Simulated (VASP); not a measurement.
Here is a VASP 6.6.1 calculation.

The input INCAR:

```
SYSTEM = Ga3Se
ALGO     = Normal         ! electronic algorithm
EDIFF    = 1E-6           ! SCF threshold, eV
ENCUT    = 500            ! plane-wave cutoff, eV
GGA      = PE             ! functional
GGA_COMPAT= .FALSE.      
ISIF     = 2              ! what is computed and relaxed
ISMEAR   = -1             ! smearing method
IVDW     = 12             ! dispersion correction
LASPH    = .TRUE.         ! aspherical terms in the spheres
LCHARG   = .FALSE.        ! write CHGCAR
LREAL    = .FALSE.        ! projectors in reciprocal space
LWAVE    = .FALSE.        ! write WAVECAR
NBANDS   = 30             ! bands
NELM     = 120            ! most SCF steps
PREC     = Accurate       ! precision mode
SIGMA    = 0.1            ! smearing width, eV
```

The input KPOINTS:

```
k-points
0
G
  4 4 4
  0 0 0
```

POSCAR

```
Ga3Se
1.0
    4.3413100000      0.0021800000      0.0006200000
    0.0021800000      4.4800900000     -0.0006700000
    0.0006200000     -0.0006700000      4.3779600000
Ga Se
3 1
Direct
    0.0008500000      0.5021400000      0.4971400000
    0.5029805605     -0.0005460493      0.5061298291
    0.5008500000      0.4974000000      0.0063700000
    0.9934600000      0.0000500000      0.9935300000
```

Potentials or basis: VASP PAW PBE potentials, release 64 (Ga_d, Se).

Launch:

```sh
$ cat potpaw_PBE.64/Ga_d/POTCAR potpaw_PBE.64/Se/POTCAR > POTCAR
$ mpirun -np 1 vasp_std > vasp.out
```

(1) Estimate the pressure.

(2) Predict the dispersion energy per atom.

(3) Estimate the largest force.

Answers

(1) -1.6 GPa.

(2) -0.300 eV.

(3) 0.034 eV/Å.

Caveat: the k points lie up to 0.36 Å⁻¹ apart; pairwise dispersion overbinds metals, which lowers pressure and volume.

Timing: the PBE+D3(BJ) single point behind this (4 atoms in its input) needed 24 s on one MPI rank of Intel Xeon 6975P-C (Granite Rapids). The host was shared with other jobs.
